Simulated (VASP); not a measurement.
Input of a VASP 6.6.1 run:

INCAR

```
SYSTEM = Sr
PREC = Accurate ; ENCUT = 520
EDIFF = 1E-7 ; ISMEAR = -1
SIGMA = 0.1 ; LREAL = .FALSE.
LASPH = .TRUE. ; NELM = 80
ALGO = Normal ; ISIF = 2
LWAVE = .FALSE. ; LCHARG = .TRUE.
GGA = PE ; LELF = .TRUE.
LVHAR = .TRUE. ; NBANDS = 17
```

The input KPOINTS:

```
Automatic mesh
0
G
  10 10 5
  0 0 0
```

File POSCAR:

```
Sr
1.0
    4.2138145538      0.0000000000      0.0000000000
   -2.1069072769      3.6492704505      0.0000000000
    0.0000000000      0.0000000000      6.9048889733
Sr
2
Direct
    0.3333333333      0.6666666667      0.2500000000
    0.6666666667      0.3333333333      0.7500000000
```

Potentials or basis: VASP PAW PBE potentials, release 64 (Sr_sv).

Launch:

```sh
$ cat potpaw_PBE.64/Sr_sv/POTCAR > POTCAR
$ mpirun -np 1 vasp_std > vasp.out
```

Q: Predict the pressure.

A: 0.5 GPa.

Q: Estimate the band gap on the k mesh.

A: Zero (bands 10 and 11 overlap by 0.12 eV).

Time and hardware: the PBE single point behind this (2 atoms in its input) needed 34 s (wall time) on one MPI rank of AMD EPYC 9R45 (Zen 5). The host was shared, so the time is rough.
